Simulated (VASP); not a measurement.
# MgS (Fm-3m) in VASP: single point with r2SCAN

Aim: the single point of MgS with r2SCAN.

Everything below comes from runs of VASP 6.6.1. Logs are shortened: lines on timing, memory, paths and dates and some standing lists are left out, and cuts for length are marked.

## 1. The cell of the first run

It takes space group Fm-3m (No. 225, cubic). Conventional cell: a = 5.202 Å, b = 5.202 Å, c = 5.202 Å, α = 90.00°, β = 90.00°, γ = 90.00°. S (site symmetry m-3m) has 6 Mg at 2.60 Å within 3.4 Å. Mg (site symmetry m-3m) has 6 S at 2.60 Å within 3.4 Å.

## 2. Single point, r2SCAN

Input file POSCAR:

```
MgS
1.0
    0.0000000000      2.6011360000      2.6011360000
    2.6011360000      0.0000000000      2.6011360000
    2.6011360000      2.6011360000      0.0000000000
S Mg
1 1
Direct
    0.5000000000      0.5000000000      0.5000000000
    0.0000000000      0.0000000000      0.0000000000
```

Input file INCAR.step1:

```
SYSTEM = MgS
PREC = Accurate ; ENCUT = 660
ISMEAR = -1 ; SIGMA = 0.1
LREAL = .FALSE. ; LASPH = .TRUE.
NELM = 120 ; NBANDS = 11
GGA = PE ; ALGO = Normal
EDIFF = 1E-5 ; LWAVE = .TRUE.
LCHARG = .FALSE. ; GGA_COMPAT = .FALSE.
```

Input file INCAR.step2:

```
SYSTEM = MgS
PREC = Accurate ; ENCUT = 660
EDIFF = 1E-6 ; ISMEAR = -1
SIGMA = 0.1 ; LREAL = .FALSE.
LASPH = .TRUE. ; NELM = 120
ALGO = Normal ; ISIF = 2
LWAVE = .FALSE. ; LCHARG = .FALSE.
METAGGA = R2SCAN ; LMIXTAU = .TRUE.
NBANDS = 11 ; ISTART = 1
GGA_COMPAT = .FALSE.
```

Input file KPOINTS:

```
Automatic mesh
0
G
  8 8 8
  0 0 0
```

Potentials or basis: VASP PAW PBE potentials, release 64 (S, Mg).

Started as:

```
$ cat potpaw_PBE.64/S/POTCAR potpaw_PBE.64/Mg/POTCAR > POTCAR
$ cp INCAR.step1 INCAR
$ mpirun -np 1 vasp_std > vasp.out
$ cp INCAR.step2 INCAR
$ mpirun -np 1 vasp_std > vasp.out
```

OUTCAR:

```text
SYSTEM = MgS
   PREC = Accurate
   ENCUT = 660
   EDIFF = 1E-6
   ISMEAR = -1
   LREAL = .FALSE.
   LASPH = .TRUE.
   NELM = 120
   ISIF = 2
   METAGGA = R2SCAN
   ISTART = 1

 ion  position               nearest neighbor table
   1  0.500  0.500  0.500-   2 2.60   2 2.60   2 2.60   2 2.60   2 2.60   2 2.60
   2  0.000  0.000  0.000-   1 2.60   1 2.60   1 2.60   1 2.60   1 2.60   1 2.60

  LATTYP: Found a face centered cubic cell.
 ALAT       =     5.2022720000

  Lattice vectors:

 A1 = (   0.0000000000,   2.6011360000,   2.6011360000)
 A2 = (   2.6011360000,   0.0000000000,   2.6011360000)
 A3 = (   2.6011360000,   2.6011360000,   0.0000000000)

Analysis of symmetry for initial positions (statically):
=====================================================================
 Subroutine PRICEL returns:
 Original cell was already a primitive cell.

 Routine SETGRP: Setting up the symmetry group for a
 face centered cubic supercell.

 Subroutine GETGRP returns: Found 48 space group operations
 (whereof 48 operations were pure point group operations)
 out of a pool of 48 trial point group operations.

The static configuration has the point symmetry O_h .

Analysis of symmetry for dynamics (positions and initial velocities):
=====================================================================
 Subroutine PRICEL returns:
 Original cell was already a primitive cell.

 Routine SETGRP: Setting up the symmetry group for a
 face centered cubic supercell.

 Subroutine GETGRP returns: Found 48 space group operations
 (whereof 48 operations were pure point group operations)
 out of a pool of 48 trial point group operations.

The dynamic configuration has the point symmetry O_h .

 Subroutine INISYM returns: Found 48 space group operations
 (whereof 48 operations are pure point group operations),
 and found     1 'primitive' translations

----------------------------------------------------------------------------------------

                                     Primitive cell

  volume of cell :      35.1981

  direct lattice vectors                    reciprocal lattice vectors
     0.000000000  2.601136000  2.601136000    -0.192223705  0.192223705  0.192223705
     2.601136000  0.000000000  2.601136000     0.192223705 -0.192223705  0.192223705
     2.601136000  2.601136000  0.000000000     0.192223705  0.192223705 -0.192223705

  length of vectors
     3.678561809  3.678561809  3.678561809     0.332941224  0.332941224  0.332941224

  position of ions in fractional coordinates (direct lattice)
     0.500000000  0.500000000  0.500000000
     0.000000000  0.000000000  0.000000000

  ion indices of the primitive-cell ions
   primitive index   ion index
                 1           1
                 2           2

----------------------------------------------------------------------------------------

 KPOINTS: Automatic mesh

Automatic generation of k-mesh.
 Grid dimensions read from file:
 generate k-points for:    8    8    8

 Generating k-lattice:

  Cartesian coordinates                     Fractional coordinates (reciprocal lattice)
    -0.024027963  0.024027963  0.024027963     0.125000000  0.000000000  0.000000000
     0.024027963 -0.024027963  0.024027963     0.000000000  0.125000000  0.000000000
     0.024027963  0.024027963 -0.024027963     0.000000000  0.000000000  0.125000000

  Length of vectors
     0.041617653  0.041617653  0.041617653

  Shift w.r.t. Gamma in fractional coordinates (k-lattice)
     0.000000000  0.000000000  0.000000000

 Subroutine IBZKPT returns following result:
 ===========================================

 Found     29 irreducible k-points:

 Following reciprocal coordinates:
            Coordinates               Weight
  0.000000  0.000000  0.000000      1.000000
  0.125000  0.000000  0.000000      8.000000
  0.250000  0.000000  0.000000      8.000000
  0.375000  0.000000  0.000000      8.000000
  0.500000  0.000000  0.000000      4.000000
  0.125000  0.125000  0.000000      6.000000
[... 16 lines left out ...]
  0.500000  0.250000  0.125000     48.000000
 -0.375000  0.250000  0.125000     24.000000
 [... further k-points ...]
   k-points           NKPTS =     29   k-points in BZ     NKDIM =     29   number of bands    NBANDS=     11
   number of dos      NEDOS =    301   number of ions     NIONS =      2
   total plane-waves  NPLWV =  32768
   dimension x,y,z NGX =    32 NGY =   32 NGZ =   32
   dimension x,y,z NGXF=    64 NGYF=   64 NGZF=   64
   ions per type =               1   1
   NGX,Y,Z   is equivalent  to a cutoff of  14.46, 14.46, 14.46 a.u.
   NGXF,Y,Z  is equivalent  to a cutoff of  28.92, 28.92, 28.92 a.u.
 SYSTEM =  MgS
   PREC   = accura    normal or accurate (medium, high low for compatibility)
   ISTART =      1    job   : 0-new  1-cont  2-samecut
   ICHARG =      0    charge: 1-file 2-atom 10-const
   ISPIN  =      1    spin polarized calculation?
   LNONCOLLINEAR =      F non collinear calculations
   LSORBIT =      F    spin-orbit coupling
   LASPH  =      T    aspherical Exc in radial PAW
   ENCUT  =  660.0 eV  48.51 Ry    6.96 a.u.   7.71  7.71  7.71*2*pi/ulx,y,z
   NELM   =    120;   NELMIN=  2; NELMDL=  0     # of ELM steps
   EDIFF  = 0.1E-05   stopping-criterion for ELM
   LREAL  =      F    real-space projection
   EDIFFG = 0.1E-04   stopping-criterion for IOM
   NSW    =      0    number of steps for IOM
   IBRION =     -1    ionic relax: 0-MD 1-quasi-New 2-CG
   NFREE  =      0    steps in history (QN), initial steepest desc. (CG)
   ISIF   =      2    stress and relaxation
   ISYM   =      2    0-nonsym 1-usesym 2-fastsym
   POTIM  = 0.5000    time-step for ionic-motion
   TEBEG  =    0.0;   TEEND  =   0.0 temperature during run
   PSTRESS=    0.0 pullay stress
   NELECT =       8.0000    total number of electrons
   NUPDOWN=      -1.0000    fix difference up-down
   EMIN   =  10.00;   EMAX   =-10.00  energy-range for DOS
   EFERMI =   0.00;   METHOD = LEGACY
   ISMEAR =    -1;   SIGMA  =   0.10  broadening in eV -4-tet -1-fermi 0-gaus
   EFERMI_NEDOS =   21; number of points for ismear=-14 and -15
   IALGO  =     38    algorithm
   IMIX   =      4    mixing-type and parameters
     AMIX     =   0.40;   BMIX     =  1.00
     AMIX_MAG =   1.60;   BMIX_MAG =  1.00
  volume/ion in A,a.u.               =      17.60       118.76
  Fermi-wavevector in a.u.,A,eV,Ry     =   0.999076  1.887979 13.580688  0.998152
  Thomas-Fermi vector in A             =   2.131342
   LORBIT       =      0    0 simple, 1 ext, 2 COOP (PROOUT), +10 PAW based schemes
   METAGGA = R2SCAN    functional components
   LHFCALC =     F    Hartree Fock is set to
   AEXX    =    0.0000 exact exchange contribution
   IVDW    =     0    specifies the selected vdW correction
   LEPSILON=     F    determine dielectric tensor
   LRPA    =     F    only Hartree local field effects (RPA)
 non-spin polarized calculation
  energy-cutoff  :      660.00
  volume of cell :       35.20
 maximum number of plane-waves:      1380
   NGX = 15   NGY = 15   NGZ = 15

 number of electron       8.0000001 magnetization

 Free energy of the ion-electron system (eV)
  ---------------------------------------------------
  ext. energy  EPLUGINS =         0.00000000
  ---------------------------------------------------
  free energy    TOTEN  =       -15.51138116 eV

  energy without entropy =      -15.51138115  energy(sigma->0) =      -15.51138116

 E-fermi :   5.2953     XC(G=0): -10.0926

 val. band max:        3.4980553487   @ k =   0.0000   0.0000   0.0000
 cond. band min:       6.9326905088   @ k =   0.5000   0.5000   0.0000
 fundamental gap:      3.4346351601
 Fermi energy:         5.2953446573

 k-point     1 :       0.0000    0.0000    0.0000
  band No.  band energies     occupation
      1      -9.6885      2.00000
      2       3.4981      2.00000
      3       3.4981      2.00000
      4       3.4981      2.00000
      5       8.1175      0.00000
      6      12.0281      0.00000
      7      12.0281      0.00000
      8      12.0281      0.00000
      9      14.4394      0.00000
     10      14.4394      0.00000
     11      17.0436      0.00000

 k-point     2 :       0.1250    0.0000    0.0000
  band No.  band energies     occupation
      1      -9.5332      2.00000
      2       2.4845      2.00000
      3       3.3923      2.00000
      4       3.3923      2.00000
      5       8.8731      0.00000
      6      11.7587      0.00000
      7      12.2904      0.00000
      8      12.2904      0.00000
      9      13.8529      0.00000
     10      13.8529      0.00000
     11      17.2882      0.00000

 k-point     3 :       0.2500    0.0000    0.0000
  band No.  band energies     occupation
      1      -9.1142      2.00000
      2       0.6986      2.00000
      3       3.1609      2.00000
      4       3.1609      2.00000
      5       9.2067      0.00000
      6      11.9264      0.00000
      7      11.9264      0.00000
      8      12.6272      0.00000
      9      14.4691      0.00000
     10      14.4691      0.00000
     11      16.4694      0.00000

 k-point     4 :       0.3750    0.0000    0.0000
  band No.  band energies     occupation
      1      -8.6055      2.00000
      2      -0.7866      2.00000
      3       2.9559      2.00000
      4       2.9559      2.00000
      5       8.8693      0.00000
      6      11.2523      0.00000
      7      11.2523      0.00000
      8      14.3179      0.00000
      9      16.1224      0.00000
     10      16.5032      0.00000
     11      16.5032      0.00000
[... 239 lines left out ...]
 k-point    22 :       0.3750    0.2500    0.1250
  band No.  band energies     occupation
      1      -8.7862      2.00000
      2       0.4260      2.00000
      3       2.0206      2.00000
      4       2.8030      2.00000
      5      10.0184      0.00000
      6      10.5853      0.00000
      7      11.3212      0.00000
      8      13.4466      0.00000
      9      14.3359      0.00000
     10      17.2882      0.00000
     11      19.5296      0.00000

 k-point    23 :       0.5000    0.2500    0.1250
  band No.  band energies     occupation
      1      -8.3566      2.00000
      2      -0.4442      2.00000
      3       1.4765      2.00000
      4       2.4857      2.00000
      5       9.7804      0.00000
      6      10.5569      0.00000
      7      11.9952      0.00000
      8      13.2624      0.00000
      9      16.0069      0.00000
     10      18.7807      0.00000
     11      19.4998      0.00000

 k-point    24 :      -0.3750    0.2500    0.1250
  band No.  band energies     occupation
      1      -8.1522      2.00000
      2      -0.8497      2.00000
      3       1.3317      2.00000
      4       2.3228      2.00000
      5       9.7191      0.00000
      6      10.2744      0.00000
      7      12.5985      0.00000
      8      13.7276      0.00000
      9      16.6224      0.00000
     10      17.8897      0.00000
     11      19.9445      0.00000

 [... further k-points ...]

------------------------ aborting loop because EDIFF is reached ----------------------------------------

  FORCE on cell =-STRESS in cart. coord.  units (eV):
  Direction    XX          YY          ZZ          XY          YZ          ZX
  --------------------------------------------------------------------------------------
  -------------------------------------------------------------------------------------
  Total       -0.0908319     -0.0908319     -0.0908319     -0.0000000      0.0000000      0.0000000
  in kB       -4.1345629     -4.1345629     -4.1345629     -0.0000000      0.0000000      0.0000000
  external PRESSURE =      -4.1345629 kB  Pullay stress =       0.0000000 kB

 VOLUME and BASIS-vectors are now :
 -----------------------------------------------------------------------------
  energy-cutoff  :      660.00
  volume of cell :       35.20
      direct lattice vectors                 reciprocal lattice vectors
     0.000000000  2.601136000  2.601136000    -0.192223705  0.192223705  0.192223705
     2.601136000  0.000000000  2.601136000     0.192223705 -0.192223705  0.192223705
     2.601136000  2.601136000  0.000000000     0.192223705  0.192223705 -0.192223705

 POSITION                                       TOTAL-FORCE (eV/Angst)
 -----------------------------------------------------------------------------------
      2.60114      2.60114      2.60114        -0.000000     -0.000000      0.000000
      0.00000      0.00000      0.00000         0.000000      0.000000     -0.000000
 -----------------------------------------------------------------------------------
    total drift:                               -0.000000     -0.000000      0.000000

  FREE ENERGIE OF THE ION-ELECTRON SYSTEM (eV)
  ---------------------------------------------------
  free  energy   TOTEN  =       -15.5113811570 eV

  energy  without entropy=      -15.5113811536  energy(sigma->0) =      -15.51138116
```

It took 96 s on 1 thread of Intel Xeon (Emerald Rapids), shared host; peak memory 0.19 GiB.

Results:

| Property | Result |
| --- | --- |
| Free energy | -15.5114 eV |
| Pressure | -0.4 GPa |
| Band gap on the k mesh | 3.43 eV (least direct gap 4.62 eV) |

Levels at points of the mesh, in eV from the valence-band top:
| k point | band 1 | band 2 | band 3 | band 4 | band 5 | band 6 | band 7 | band 8 |
| --- | --- | --- | --- | --- | --- | --- | --- | --- |
| (0.00, 0.00, 0.00) | -13.19 | 0.00 | 0.00 | 0.00 | 4.62 | 8.53 | 8.53 | 8.53 |
| (0.50, 0.00, 0.00) | -11.85 | -4.88 | -0.62 | -0.62 | 5.22 | 7.50 | 7.50 | 11.24 |
| (0.50, 0.50, 0.00) | -11.47 | -4.27 | -1.73 | -1.73 | 3.43 | 4.92 | 13.15 | 13.49 |

Caveat: the PAW data sets were made with another functional, which shifts forces and pressure a little. A k mesh can miss the band edges.
